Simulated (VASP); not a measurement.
# C (C2/m) in VASP: notebook, part 2 of 2

VASP 6.6.1.

**3. Single point, PBE+D3(BJ) (atoms displaced along several vibrational modes)**

File INCAR:

```
SYSTEM = C
PREC = Accurate ; ENCUT = 520
EDIFF = 1E-7 ; ISMEAR = 0
SIGMA = 0.05 ; LREAL = .FALSE.
LASPH = .TRUE. ; NELM = 80
ALGO = Normal ; ISIF = 2
LWAVE = .FALSE. ; LCHARG = .FALSE.
GGA = PE ; IVDW = 12
NBANDS = 11
```

File KPOINTS:

```
Automatic mesh
0
G
  15 15 15
  0 0 0
```

File POSCAR:

```
C
1.0
    1.2324809262      0.7115731945      3.3609366220
   -1.2324809262      0.7115731945      3.3609366220
    0.0000000000     -1.4231463891      3.3609366220
C
2
Direct
    0.1654775686      0.1654775686      0.1970976467
    0.8345224314      0.8345224314      0.8029023533
```

Potentials or basis: VASP PAW PBE potentials, release 64 (C).

Command:

```sh
cat potpaw_PBE.64/C/POTCAR > POTCAR
mpirun -np 1 vasp_std > vasp.out
```

OUTCAR:

```text
SYSTEM = C
   PREC = Accurate
   ENCUT = 520
   EDIFF = 1E-7
   ISMEAR = 0
   LREAL = .FALSE.
   LASPH = .TRUE.
   NELM = 80
   ISIF = 2
   GGA = PE
   IVDW = 12
 IVDW          = 12

 ion  position               nearest neighbor table
   1  0.165  0.165  0.197-   2 1.35   2 1.48   2 1.48
   2  0.835  0.835  0.803-   1 1.35   1 1.48   1 1.48

  LATTYP: Found a trigonal (rhomboedric) cell.
 ALAT       =     3.6498274783
 COS(alpha) =     0.7719417768

  Lattice vectors:

 A1 = (   1.2324809262,   0.7115731945,   3.3609366220)
 A2 = (  -1.2324809262,   0.7115731945,   3.3609366220)
 A3 = (   0.0000000000,  -1.4231463891,   3.3609366220)

Analysis of symmetry for initial positions (statically):
=====================================================================
 Subroutine PRICEL returns:
 Original cell was already a primitive cell.

 Routine SETGRP: Setting up the symmetry group for a
 trigonal (rhombohedral) supercell.

 Subroutine GETGRP returns: Found  4 space group operations
 (whereof  4 operations were pure point group operations)
 out of a pool of 12 trial point group operations.

The static configuration has the point symmetry C_2h.

Analysis of symmetry for dynamics (positions and initial velocities):
=====================================================================
 Subroutine PRICEL returns:
 Original cell was already a primitive cell.

 Routine SETGRP: Setting up the symmetry group for a
 trigonal (rhombohedral) supercell.

 Subroutine GETGRP returns: Found  4 space group operations
 (whereof  4 operations were pure point group operations)
 out of a pool of 12 trial point group operations.

The dynamic configuration has the point symmetry C_2h.

 Subroutine INISYM returns: Found  4 space group operations
 (whereof  4 operations are pure point group operations),
 and found     1 'primitive' translations

[... 120 lines left out ...]
   LHFCALC =     F    Hartree Fock is set to
   AEXX    =    0.0000 exact exchange contribution
   IVDW    =    12    specifies the selected vdW correction
   LEPSILON=     F    determine dielectric tensor
   LRPA    =     F    only Hartree local field effects (RPA)
 non-spin polarized calculation
 Gauss-broadening in eV      SIGMA  =   0.05
  energy-cutoff  :      520.00
  volume of cell :       17.69
 maximum number of plane-waves:       490
   NGX = 13   NGY = 13   NGZ = 13

 number of electron       8.0000000 magnetization

 Free energy of the ion-electron system (eV)
  ---------------------------------------------------
  ext. energy  EPLUGINS =         0.00000000
  ---------------------------------------------------
  free energy    TOTEN  =       -17.90746455 eV

  energy without entropy =      -17.90746451  energy(sigma->0) =      -17.90746453

 E-fermi :   4.4448     XC(G=0): -10.3573

 val. band max:        4.3057073508   @ k =   0.3333   0.0667  -0.2667
 cond. band min:       4.5761026716   @ k =  -0.4667   0.4667   0.0000
 fundamental gap:      0.2703953208
 Fermi energy:         4.4448412124

 k-point     1 :       0.0000    0.0000    0.0000
  band No.  band energies     occupation
      1     -14.9193      2.00000
      2      -1.7953      2.00000
      3       0.7175      2.00000
      4       3.2979      2.00000
      5       8.1636      0.00000
      6      11.3412      0.00000
      7      14.5684      0.00000
      8      16.6760      0.00000
      9      17.3794      0.00000
     10      27.4241      0.00000
     11      29.7670      0.00000
[... 309 lines left out ...]
 k-point    24 :       0.2667    0.0667   -0.0000
  band No.  band energies     occupation
      1     -13.5193      2.00000
      2      -2.3272      2.00000
      3      -0.5608      2.00000
      4      -0.0138      2.00000
      5       9.7601      0.00000
      6      12.7966      0.00000
      7      13.4202      0.00000
      8      17.4236      0.00000
      9      20.2034      0.00000
     10      23.3033      0.00000
     11      27.1181      0.00000

 [... further k-points ...]

------------------------ aborting loop because EDIFF is reached ----------------------------------------

 Edisp (eV)   -0.31269

 E8    (eV) :    -0.0886

  FORCE on cell =-STRESS in cart. coord.  units (eV):
  Direction    XX          YY          ZZ          XY          YZ          ZX
  --------------------------------------------------------------------------------------
  -------------------------------------------------------------------------------------
  Total      -0.33433     1.62147    -0.54522     0.00000     0.94740     0.00000
  in kB     -30.28845   146.89575   -49.39345     0.00000    85.82850     0.00000
  external pressure =       22.40 kB  Pullay stress =        0.00 kB

 VOLUME and BASIS-vectors are now :
 -----------------------------------------------------------------------------
  energy-cutoff  :      520.00
  volume of cell :       17.69
      direct lattice vectors                 reciprocal lattice vectors
     1.232480926  0.711573195  3.360936622     0.405685791  0.234222801  0.099178702
    -1.232480926  0.711573195  3.360936622    -0.405685791  0.234222801  0.099178702
     0.000000000 -1.423146389  3.360936622     0.000000000 -0.468445602  0.099178702

 POSITION                                       TOTAL-FORCE (eV/Angst)
 -----------------------------------------------------------------------------------
      0.00000     -0.04500      1.77475         0.000000      4.992671     -2.989826
      0.00000      0.04500      8.30806         0.000000     -4.992671      2.989826
 -----------------------------------------------------------------------------------
    total drift:                               -0.000000      0.000000     -0.000000

  FREE ENERGIE OF THE ION-ELECTRON SYSTEM (eV)
  ---------------------------------------------------
  free  energy   TOTEN  =       -18.2201511554 eV

  energy  without entropy=      -18.2201511107  energy(sigma->0) =      -18.22015113
```

It took 2.5 min on 1 thread of Intel Xeon Platinum 8488C (Sapphire Rapids), shared host; peak memory 0.27 GiB.

Results:

* Free energy: -18.2202 eV
* Pressure: 2.2 GPa
* Largest force: 5.819 eV/Å
* Dispersion energy per atom: -0.156 eV

Forces in eV/Å, atoms in the order of the input:
```
C    0.000  4.993 -2.990
C    0.000 -4.993  2.990
```

Stress tensor (GPa, compression positive):
```
-3.03  0.00  0.00
 0.00 14.69  8.58
 0.00  8.58 -4.94
```

Caveat: the cell differs from its parent crystal (atoms displaced along several vibrational modes); the stress differs along the axes, from -5 to 15 GPa; forces of over 1 eV/Å act on the atoms, so gaps and moduli don't describe the material at rest.
